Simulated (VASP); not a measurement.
Input of a VASP 6.6.1 run:

Contents of INCAR:

```
PREC = Accurate
ENCUT = 600
EDIFF = 1E-7
ISMEAR = 0
SIGMA = 0.15
LREAL = False
LASPH = True
NELM = 200
ALGO = Normal
ISIF = 3
LWAVE = False
LCHARG = False
GGA = PE
IBRION = 2
NSW = 36
EDIFFG = -0.08
GGA_COMPAT = False
NELMIN = 4
LMAXMIX = 6
```

The input KPOINTS:

```
regular mesh
0
Gamma
  3 3 3
```

POSCAR

```
Na3LaO3
1.0
    4.8590923900      0.0000000000      0.0000000000
    0.0000000000      4.8590923900      0.0000000000
    0.0000000000      0.0000000000      4.8590923900
Na La O
3 1 3
Direct
    0.0000000000      0.5000000000      0.5000000000
    0.5000000000      0.0000000000      0.5000000000
    0.5000000000      0.5000000000      0.0000000000
    0.5000000000      0.5000000000      0.5000000000
    0.5000000000      0.0000000000      0.0000000000
    0.0000000000      0.5000000000      0.0000000000
    0.0000000000      0.0000000000      0.5000000000
```

Potentials or basis: VASP PAW PBE potentials, release 64 (Na_pv, La, O).

Launch:

```console
$ cat potpaw_PBE.64/Na_pv/POTCAR potpaw_PBE.64/La/POTCAR potpaw_PBE.64/O/POTCAR > POTCAR
$ mpirun -np 1 vasp_std > vasp.out
```

Estimate the relaxed cell.

a = 5.096 Å, b = 5.096 Å, c = 5.096 Å, α = 90.00°, β = 90.00°, γ = 90.00°.

Estimate the band gap on the k mesh.

zero (bands 25 and 26 overlap by 0.07 eV).

Final structure:
```xyz
7
Lattice="5.0957 0.0000 0.0000 0.0000 5.0957 0.0000 0.0000 0.0000 5.0957" Properties=species:S:1:pos:R:3 pbc="T T T"
Na    0.0000    2.5478    2.5478
Na    2.5478    0.0000    2.5478
Na    2.5478    2.5478    0.0000
La    2.5478    2.5478    2.5478
O     2.5478    0.0000    0.0000
O     0.0000    2.5478    0.0000
O     0.0000    0.0000    2.5478
```

Caveat: the k points lie up to 0.41 Å⁻¹ apart in the final cell; the highest band is partly filled, so the run has too few bands; semilocal functionals underestimate gaps, and a narrow one can read as zero; spin-orbit coupling is left out, which moves the levels of the heavy elements.

Time and hardware: the PBE cell relaxation behind this (7 atoms in its input) took 9.1 min of wall time on one MPI rank of Intel Xeon (Emerald Rapids). The host was shared, so the time is rough.
